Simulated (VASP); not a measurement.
A run of VASP 6.6.1 is set up as follows.

File INCAR:

```
SYSTEM = WCl2F4
ALGO = Normal
EDIFF = 1E-6
EDIFFG = -0.025
ENCUT = 600
GGA = PE
IBRION = 2
ISIF = 3
ISMEAR = 0
LASPH = .True.
LCHARG = .False.
LREAL = .False.
LWAVE = .False.
NELM = 80
NSW = 80
PREC = Accurate
SIGMA = 0.1
```

File KPOINTS:

```
k-points
0
Gamma
  4 4 4
  0 0 0
```

POSCAR

```
WCl2F4
1.0
    6.2458571367      0.0725751367      0.0483029209
    0.0725751367      6.1699593236     -0.0821556751
   -3.1190531862     -3.1895780952      5.0074725810
W Cl F
1 2 4
Direct
    0.0048205316      0.0121743807     -0.0052547716
    0.7701309897      0.7800067394      0.5549907565
    0.2261796516      0.2301431619      0.4687077257
    0.2085939353      0.7752947293     -0.0014630514
    0.7891653855      0.2160460196     -0.0024940722
    0.2336369486      0.2081899545      0.9991996759
    0.7674725577      0.7781450146     -0.0136862628
```

Potentials or basis: VASP PAW PBE potentials, release 64 (W_sv, Cl, F).

The run is started by

```bash
$ cat potpaw_PBE.64/W_sv/POTCAR potpaw_PBE.64/Cl/POTCAR potpaw_PBE.64/F/POTCAR > POTCAR
$ mpirun -np 1 vasp_std > vasp.out
```

(1) What does it give for the space group after relaxing (to 0.1 Å)?

(2) Predict the relaxed volume.

(3) What does it give for the band gap on the k mesh?

(4) What does it give for the relaxed cell?

Answers

(1) I4/m (No. 87).

(2) 24.99 Å³/atom.

(3) 2.88 eV.

(4) a = 5.964 Å, b = 5.975 Å, c = 6.485 Å, α = 117.70°, β = 117.24°, γ = 90.19°.

Caveat: spin-orbit coupling is left out, which moves the levels of the heavy elements.

Time and hardware: the PBE cell relaxation behind this (7 atoms in its input) took 53 min of wall time on one MPI rank of Intel Xeon 6975P-C (Granite Rapids). The host was shared with other jobs.
